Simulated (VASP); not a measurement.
Write the native input for VASP 6.6.1 that does the following.

```
Task                   : single point
Functional             : PBEsol
Potentials or basis    : VASP PAW PBE potentials, release 64 (Ac, Sb)
Cutoff                 : 500 eV
k mesh                 : 6 × 6 × 6
Occupations            : gaussian, width 0.05 eV
Spin                   : no spin polarisation
Dipole correction      : no
Further INCAR settings : ALGO = Normal; EDIFF = 1e-06; NBANDS = 15
```

The structure of AcSb lies in POSCAR:

```
AcSb
1.0
    0.0000000000      3.7124103025      3.7124103025
    3.7124103025      0.0000000000      3.7124103025
    3.7124103025      3.7124103025      0.0000000000
Ac Sb
1 1
Direct
    0.0000000000      0.0000000000      0.0000000000
    0.2500000000      0.2500000000      0.2500000000
```

The input as run:

INCAR

```
PREC = Accurate
ENCUT = 500
EDIFF = 1E-6
ISMEAR = 0
SIGMA = 0.05
LREAL = False
LASPH = True
NELM = 200
ALGO = Normal
ISIF = 2
LWAVE = False
LCHARG = False
GGA = PS
NBANDS = 15
GGA_COMPAT = False
LMAXMIX = 6
```

KPOINTS

```
regular mesh
0
Gamma
  6 6 6
```

Potentials or basis: VASP PAW PBE potentials, release 64 (Ac, Sb).

Run with:

```sh
$ cat potpaw_PBE.64/Ac/POTCAR potpaw_PBE.64/Sb/POTCAR > POTCAR
$ mpirun -np 1 vasp_std > vasp.out
```

It gave:

```json
{
  "Pressure": "0.1 GPa",
  "Band gap on the k mesh": "1.26 eV"
}
```

Caveat: the PAW data sets were made with another functional, which shifts forces and pressure a little; spin-orbit coupling is left out, which moves the levels of the heavy elements.

It took 30 s on 1 thread of Intel(R) Xeon(R) Platinum 8259CL CPU @ 2.50GHz (Skylake/Cascade Lake) (shared host), peak memory 0.26 GiB.
